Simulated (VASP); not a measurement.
# Ir (Fm-3m) in VASP: settings compared

Ir is run at these levels: revPBE+D3(BJ)+U, HF, r2SCAN50, PBEsol-based global hybrid with 25 % exact exchange; tasks: single point.

Everything below comes from runs of VASP 6.6.1. Logs are shortened: lines on timing, memory, paths and dates and some standing lists are left out, and cuts for length are marked.

**1. The cell of the first run**

The structure is cubic, space group Fm-3m (No. 225). The conventional cell has a = 3.726 Å, b = 3.726 Å, c = 3.726 Å, α = 90.00°, β = 90.00°, γ = 90.00°. Ir (site symmetry m-3m) has 12 Ir at 2.63 Å within 3.5 Å.

**2. Single point, revPBE+D3(BJ)+U (12.93 Å³/atom)**

Input file INCAR:

```
SYSTEM = Ir
ALGO     = All            ! electronic algorithm
EDIFF    = 1E-6           ! SCF threshold, eV
ENCUT    = 500            ! plane-wave cutoff, eV
GGA      = RE             ! functional
GGA_COMPAT= .FALSE.      
ISEARCH  = 1            
ISIF     = 2              ! what is computed and relaxed
ISMEAR   = 0              ! smearing method
IVDW     = 12             ! dispersion correction
KPAR     = 4            
LASPH    = .TRUE.         ! aspherical terms in the spheres
LCHARG   = .TRUE.         ! write CHGCAR
LDAU     = .TRUE.         ! DFT+U
LDAUJ    = 0            
LDAUL    = 2              ! shell
LDAUPRINT= 1            
LDAUTYPE = 2            
LDAUU    = 8              ! U, eV
LMAXMIX  = 4              ! l up to which the mixer works
LREAL    = .FALSE.        ! projectors in reciprocal space
LVHAR    = .TRUE.       
LWAVE    = .FALSE.        ! write WAVECAR
NBANDS   = 10             ! bands
NELM     = 300            ! most SCF steps
PREC     = Accurate       ! precision mode
SIGMA    = 0.05           ! smearing width, eV
```

Input file KPOINTS:

```
k-points
0
G
  12 12 12
  0 0 0
```

Input file POSCAR:

```
Ir
1.0
    2.6348087800      0.0000000000      0.0000000000
    1.3174043900      2.2818113376      0.0000000000
    1.3174043900      0.7606037792      2.1513123603
Ir
1
Direct
    0.0000000000      0.0000000000      0.0000000000
```

Potentials or basis: VASP PAW PBE potentials, release 64 (Ir).

On the command line:

```sh
> cat potpaw_PBE.64/Ir/POTCAR > POTCAR
> mpirun -np 4 vasp_std > vasp.out
```

OUTCAR:

```text
SYSTEM = Ir
   EDIFF = 1E-6
   ENCUT = 500
   GGA = RE
   ISIF = 2
   ISMEAR = 0
   IVDW = 12
   LASPH = .TRUE.
   LREAL = .FALSE.
   NELM = 300
   PREC = Accurate
 IVDW          = 12

 ion  position               nearest neighbor table
   1  0.000  0.000  0.000-

  LATTYP: Found a face centered cubic cell.
 ALAT       =     3.7261823109

  Lattice vectors:

 A1 = (   2.6348087800,   0.0000000000,   0.0000000000)
 A2 = (   1.3174043900,   2.2818113376,   0.0000000000)
 A3 = (   1.3174043900,   0.7606037792,   2.1513123603)

Analysis of symmetry for initial positions (statically):
=====================================================================
 Subroutine PRICEL returns:
 Original cell was already a primitive cell.

 Routine SETGRP: Setting up the symmetry group for a
 face centered cubic supercell.

 Subroutine GETGRP returns: Found 48 space group operations
 (whereof 48 operations were pure point group operations)
 out of a pool of 48 trial point group operations.

The static configuration has the point symmetry O_h .

Analysis of symmetry for dynamics (positions and initial velocities):
=====================================================================
 Subroutine PRICEL returns:
 Original cell was already a primitive cell.

 Routine SETGRP: Setting up the symmetry group for a
 face centered cubic supercell.

 Subroutine GETGRP returns: Found 48 space group operations
 (whereof 48 operations were pure point group operations)
 out of a pool of 48 trial point group operations.

The dynamic configuration has the point symmetry O_h .

 Subroutine INISYM returns: Found 48 space group operations
 (whereof 48 operations are pure point group operations),
 and found     1 'primitive' translations

----------------------------------------------------------------------------------------

                                     Primitive cell

  volume of cell :      12.9340

  direct lattice vectors                    reciprocal lattice vectors
     2.634808780  0.000000000  0.000000000     0.379534184 -0.219124163 -0.154944182
     1.317404390  2.281811338  0.000000000     0.000000000  0.438248326 -0.154944182
     1.317404390  0.760603779  2.151312360     0.000000000  0.000000000  0.464832545

  length of vectors
     2.634808780  2.634808780  2.634808780     0.464832545  0.464832545  0.464832545

  position of ions in fractional coordinates (direct lattice)
     0.000000000  0.000000000  0.000000000

  ion indices of the primitive-cell ions
   primitive index   ion index
                 1           1

----------------------------------------------------------------------------------------

 KPOINTS: k-points

Automatic generation of k-mesh.
 Grid dimensions read from file:
 generate k-points for:   12   12   12

 Generating k-lattice:

  Cartesian coordinates                     Fractional coordinates (reciprocal lattice)
     0.031627849 -0.018260347 -0.012912015     0.083333333 -0.000000000 -0.000000000
     0.000000000  0.036520694 -0.012912015     0.000000000  0.083333333  0.000000000
     0.000000000  0.000000000  0.038736045     0.000000000  0.000000000  0.083333333

  Length of vectors
     0.038736045  0.038736045  0.038736045

  Shift w.r.t. Gamma in fractional coordinates (k-lattice)
     0.000000000  0.000000000  0.000000000

 Subroutine IBZKPT returns following result:
 ===========================================

 Found     72 irreducible k-points:

 Following reciprocal coordinates:
            Coordinates               Weight
  0.000000  0.000000  0.000000      1.000000
  0.083333  0.000000  0.000000      8.000000
  0.166667  0.000000  0.000000      8.000000
  0.250000  0.000000 -0.000000      8.000000
  0.333333  0.000000  0.000000      8.000000
  0.416667  0.000000  0.000000      8.000000
[... 16 lines left out ...]
  0.500000  0.166667  0.000000     24.000000
 -0.416667  0.166667  0.000000     24.000000
 [... further k-points ...]
   k-points           NKPTS =     72   k-points in BZ     NKDIM =     72   number of bands    NBANDS=     10
   number of dos      NEDOS =    301   number of ions     NIONS =      1
   total plane-waves  NPLWV =   8000
   dimension x,y,z NGX =    20 NGY =   20 NGZ =   20
   dimension x,y,z NGXF=    40 NGYF=   40 NGZF=   40
   ions per type =               1
   NGX,Y,Z   is equivalent  to a cutoff of  12.62, 12.62, 12.62 a.u.
   NGXF,Y,Z  is equivalent  to a cutoff of  25.24, 25.24, 25.24 a.u.
 SYSTEM =  Ir
   PREC   = accura    normal or accurate (medium, high low for compatibility)
   ISTART =      0    job   : 0-new  1-cont  2-samecut
   ICHARG =      2    charge: 1-file 2-atom 10-const
   ISPIN  =      1    spin polarized calculation?
   LNONCOLLINEAR =      F non collinear calculations
   LSORBIT =      F    spin-orbit coupling
   LASPH  =      T    aspherical Exc in radial PAW
   ENCUT  =  500.0 eV  36.75 Ry    6.06 a.u.   4.80  4.80  4.80*2*pi/ulx,y,z
   NELM   =    300;   NELMIN=  2; NELMDL= -5     # of ELM steps
   EDIFF  = 0.1E-05   stopping-criterion for ELM
   LREAL  =      F    real-space projection
   EDIFFG = 0.1E-04   stopping-criterion for IOM
   NSW    =      0    number of steps for IOM
   IBRION =     -1    ionic relax: 0-MD 1-quasi-New 2-CG
   NFREE  =      0    steps in history (QN), initial steepest desc. (CG)
   ISIF   =      2    stress and relaxation
   ISYM   =      2    0-nonsym 1-usesym 2-fastsym
   POTIM  = 0.5000    time-step for ionic-motion
   TEBEG  =    0.0;   TEEND  =   0.0 temperature during run
   PSTRESS=    0.0 pullay stress
   NELECT =       9.0000    total number of electrons
   NUPDOWN=      -1.0000    fix difference up-down
   EMIN   =  10.00;   EMAX   =-10.00  energy-range for DOS
   EFERMI =   0.00;   METHOD = LEGACY
   ISMEAR =     0;   SIGMA  =   0.05  broadening in eV -4-tet -1-fermi 0-gaus
   EFERMI_NEDOS =   21; number of points for ismear=-14 and -15
   IALGO  =     58    algorithm
   IMIX   =      4    mixing-type and parameters
     AMIX     =   0.40;   BMIX     =  1.00
     AMIX_MAG =   1.60;   BMIX_MAG =  1.00
  volume/ion in A,a.u.               =      12.93        87.28
  Fermi-wavevector in a.u.,A,eV,Ry     =   1.450702  2.741429 28.633957  2.104537
  Thomas-Fermi vector in A             =   2.568284
   LORBIT       =      0    0 simple, 1 ext, 2 COOP (PROOUT), +10 PAW based schemes
 LDA+U is selected, type is set to LDAUTYPE =  2
   angular momentum for each species LDAUL =     2
   U (eV)           for each species LDAUU =   8.0
   J (eV)           for each species LDAUJ =   0.0
   GGA     = RE    functional components
   LHFCALC =     F    Hartree Fock is set to
   AEXX    =    0.0000 exact exchange contribution
   IVDW    =    12    specifies the selected vdW correction
   LEPSILON=     F    determine dielectric tensor
   LRPA    =     F    only Hartree local field effects (RPA)
 non-spin polarized calculation
 Gauss-broadening in eV      SIGMA  =   0.05
  energy-cutoff  :      500.00
  volume of cell :       12.93
 maximum number of plane-waves:       342
   NGX =  9   NGY =  9   NGZ =  9

atom =   1  type =  1  l = 2

 onsite density matrix

spin component  1

  3.9213 -0.0000 -0.0000 -5.5070 -0.0000
 -0.0000  7.8154 -0.0000 -0.0000 -5.5070
 -0.0000 -0.0000  0.0273 -0.0000  0.0000
 -5.5070 -0.0000 -0.0000  7.8154 -0.0000
 -0.0000 -5.5070  0.0000 -0.0000  3.9213

spin component  2

  3.9213 -0.0000 -0.0000 -5.5070 -0.0000
 -0.0000  7.8154 -0.0000 -0.0000 -5.5070
 -0.0000 -0.0000  0.0273 -0.0000  0.0000
 -5.5070 -0.0000 -0.0000  7.8154 -0.0000
 -0.0000 -5.5070  0.0000 -0.0000  3.9213

 occupancies and eigenvectors

  o =  0.0273  v =  0.8159  0.0204  0.0099  0.5770  0.0288  0.0000  0.0000  0.0000  0.0000  0.0000      0.0000  0.0000  0.0000  0.0000  0.0000  0.0000  0.0000  0.0000  0.0000  0.0000
  o =  0.0273  v =  0.0000  0.0000  0.0000  0.0000  0.0000  0.8159  0.0204  0.0099  0.5770  0.0288      0.0000  0.0000  0.0000  0.0000  0.0000  0.0000  0.0000  0.0000  0.0000  0.0000
  o =  0.0273  v =  0.0284 -0.5762  0.0524  0.0201 -0.8149  0.0000  0.0000  0.0000  0.0000  0.0000      0.0000  0.0000  0.0000  0.0000  0.0000  0.0000  0.0000  0.0000  0.0000  0.0000
  o =  0.0273  v =  0.0000  0.0000  0.0000  0.0000  0.0000  0.0284 -0.5762  0.0524  0.0201 -0.8149      0.0000  0.0000  0.0000  0.0000  0.0000  0.0000  0.0000  0.0000  0.0000  0.0000
  o =  0.0273  v = -0.0096  0.0300  0.9986 -0.0068  0.0424  0.0000  0.0000  0.0000  0.0000  0.0000      0.0000  0.0000  0.0000  0.0000  0.0000  0.0000  0.0000  0.0000  0.0000  0.0000
  o =  0.0273  v =  0.0000  0.0000  0.0000  0.0000  0.0000 -0.0096  0.0300  0.9986 -0.0068  0.0424      0.0000  0.0000  0.0000  0.0000  0.0000  0.0000  0.0000  0.0000  0.0000  0.0000
  o = 11.7095  v =  0.0000  0.0000  0.0000  0.0000  0.0000  0.5774  0.0000  0.0000 -0.8165  0.0000      0.0000  0.0000  0.0000  0.0000  0.0000  0.0000  0.0000  0.0000  0.0000  0.0000
  o = 11.7095  v =  0.5774  0.0000  0.0000 -0.8165  0.0000  0.0000  0.0000  0.0000  0.0000  0.0000      0.0000  0.0000  0.0000  0.0000  0.0000  0.0000  0.0000  0.0000  0.0000  0.0000
  o = 11.7095  v = -0.0000  0.8165 -0.0000  0.0000 -0.5774  0.0000  0.0000  0.0000  0.0000  0.0000      0.0000  0.0000  0.0000  0.0000  0.0000  0.0000  0.0000  0.0000  0.0000  0.0000
  o = 11.7095  v =  0.0000  0.0000  0.0000  0.0000  0.0000 -0.0000  0.8165 -0.0000  0.0000 -0.5774      0.0000  0.0000  0.0000  0.0000  0.0000  0.0000  0.0000  0.0000  0.0000  0.0000

 number of electron       8.9999999 magnetization

 Free energy of the ion-electron system (eV)
  ---------------------------------------------------
  ext. energy  EPLUGINS =         0.00000000
  ---------------------------------------------------
  free energy    TOTEN  =     -1572.53711425 eV

  energy without entropy =    -1572.53639468  energy(sigma->0) =    -1572.53675447

 E-fermi :  10.1287     XC(G=0): -12.6768

 val. band max:       10.0477665632   @ k =  -0.4167   0.1667   0.0000
 cond. band min:      10.1391582109   @ k =   0.4167   0.3333   0.0833
 fundamental gap:      0.0913916477
 Fermi energy:        10.1286836321

 k-point     1 :       0.0000    0.0000    0.0000
  band No.  band energies     occupation
      1    -845.5881      2.00000
      2    -845.5881      2.00000
      3     -67.0755      2.00000
      4     -67.0755      2.00000
      5       2.2395      2.00000
      6      17.4856      0.00000
      7      17.4856      0.00000
      8      17.4874      0.00000
      9      26.5159      0.00000
     10      33.9928      0.00000

 k-point     2 :       0.0833    0.0000    0.0000
  band No.  band energies     occupation
      1    -845.3481      2.00000
      2    -845.3481      2.00000
      3     -67.0701      2.00000
      4     -67.0701      2.00000
      5       2.6006      2.00000
      6      16.9657      0.00000
      7      17.6374      0.00000
      8      17.6377      0.00000
      9      27.4631      0.00000
     10      32.6305      0.00000

 k-point     3 :       0.1667    0.0000    0.0000
  band No.  band energies     occupation
      1    -844.3665      2.00000
      2    -844.3665      2.00000
      3     -67.0549      2.00000
      4     -67.0549      2.00000
      5       3.6346      2.00000
      6      15.8905      0.00000
      7      18.1101      0.00000
      8      18.1118      0.00000
      9      28.9438      0.00000
     10      31.4817      0.00000
[... 248 lines left out ...]
 k-point    23 :       0.5000    0.1667    0.0000
  band No.  band energies     occupation
      1    -843.1457      2.00000
      2    -842.7460      2.00000
      3     -67.1765      2.00000
      4     -66.7984      2.00000
      5       9.9762      1.99998
      6      14.0053      0.00000
      7      21.0738      0.00000
      8      22.2021      0.00000
      9      27.9663      0.00000
     10      31.0809      0.00000

 k-point    24 :      -0.4167    0.1667    0.0000
  band No.  band energies     occupation
      1    -843.4032      2.00000
      2    -843.0576      2.00000
      3     -67.0825      2.00000
      4     -66.8906      2.00000
      5      10.0478      1.97800
      6      14.1694      0.00000
      7      21.3681      0.00000
      8      21.9520      0.00000
      9      27.2125      0.00000
     10      33.0334      0.00000

 [... further k-points ...]

------------------------ aborting loop because EDIFF is reached ----------------------------------------

 Edisp (eV)   -1.51513

 E8    (eV) :    -1.0929

  FORCE on cell =-STRESS in cart. coord.  units (eV):
  Direction    XX          YY          ZZ          XY          YZ          ZX
  --------------------------------------------------------------------------------------
  -------------------------------------------------------------------------------------
  Total    -109.84964  -109.84964  -109.84964     0.00000     0.00000     0.00000
  in kB  -13607.45548-13607.45548-13607.45548     0.00000     0.00000     0.00000
  external pressure =   -13607.46 kB  Pullay stress =        0.00 kB

 VOLUME and BASIS-vectors are now :
 -----------------------------------------------------------------------------
  energy-cutoff  :      500.00
  volume of cell :       12.93
      direct lattice vectors                 reciprocal lattice vectors
     2.634808780  0.000000000  0.000000000     0.379534184 -0.219124163 -0.154944182
     1.317404390  2.281811338  0.000000000     0.000000000  0.438248326 -0.154944182
     1.317404390  0.760603779  2.151312360     0.000000000  0.000000000  0.464832545

 POSITION                                       TOTAL-FORCE (eV/Angst)
 -----------------------------------------------------------------------------------
      0.00000      0.00000      0.00000         0.000000     -0.000000      0.000000
 -----------------------------------------------------------------------------------
    total drift:                                0.000000     -0.000000     -0.000000

  FREE ENERGIE OF THE ION-ELECTRON SYSTEM (eV)
  ---------------------------------------------------
  free  energy   TOTEN  =     -1574.0522405200 eV

  energy  without entropy=    -1574.0515211659  energy(sigma->0) =    -1574.05188084
```

It took 16 s on 4 MPI ranks of Intel Xeon 6975P-C (Granite Rapids), shared host; peak memory 0.14 GiB.

The run converged, but its numbers aren't listed here, since they failed a check.

Caveat: the cell stands under tension; the dispersion term is far too large for a dense solid, which distorts pressure and volume; the PAW data sets were made with another functional, which shifts forces and pressure a little; spin-orbit coupling is left out, which moves the levels of the heavy elements; U without spin polarisation on a metal has little footing; the U is typed as a test and isn't derived for this compound.

[end of part 1 of 3]
